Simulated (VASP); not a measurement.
TaCo, 2 atoms in the cell. Symmetry: Pm-3m, No. 221, cubic system. Conventional cell: a = 3.068 Å, b = 3.068 Å, c = 3.068 Å, α = 90.00°, β = 90.00°, γ = 90.00°. Ta (site symmetry m-3m) has 8 Co at 2.66 Å and 6 Ta at 3.07 Å within 3.5 Å. Within 3.5 Å of Co (site symmetry m-3m) lie 8 Ta at 2.66 Å and 6 Co at 3.07 Å. 

```yaml
Program: VASP 6.6.1
Task: single point
Functional: PBEsol
Potentials_or_basis: VASP PAW PBE potentials, release 64 (Ta_pv, Co)
Cutoff: 600 eV
k_mesh: 7 × 7 × 7
Occupations: fermi-dirac, width 0.05 eV
Spin: collinear spin, ferromagnetic start
Starting_moments: "[0.0, 2.5] μB"
Dipole_correction: no
Further_INCAR_settings: ALGO = Normal; EDIFF = 1e-06; NBANDS = 21
```

Potentials or basis: VASP PAW PBE potentials, release 64 (Ta_pv, Co).

Run with:

```console
$ cat potpaw_PBE.64/Ta_pv/POTCAR potpaw_PBE.64/Co/POTCAR > POTCAR
$ mpirun -np 1 vasp_std > vasp.out
```

Hardware: 1 thread of Intel(R) Xeon(R) Processor (Emerald Rapids) (shared host).

Task: How long does it take, and how much memory?

Result: Run time: 35 s on 1 thread of Intel(R) Xeon(R) Processor (Emerald Rapids), with other jobs on the host, peak memory 0.18 GiB. Counts: scf iterations 16, k points 20.
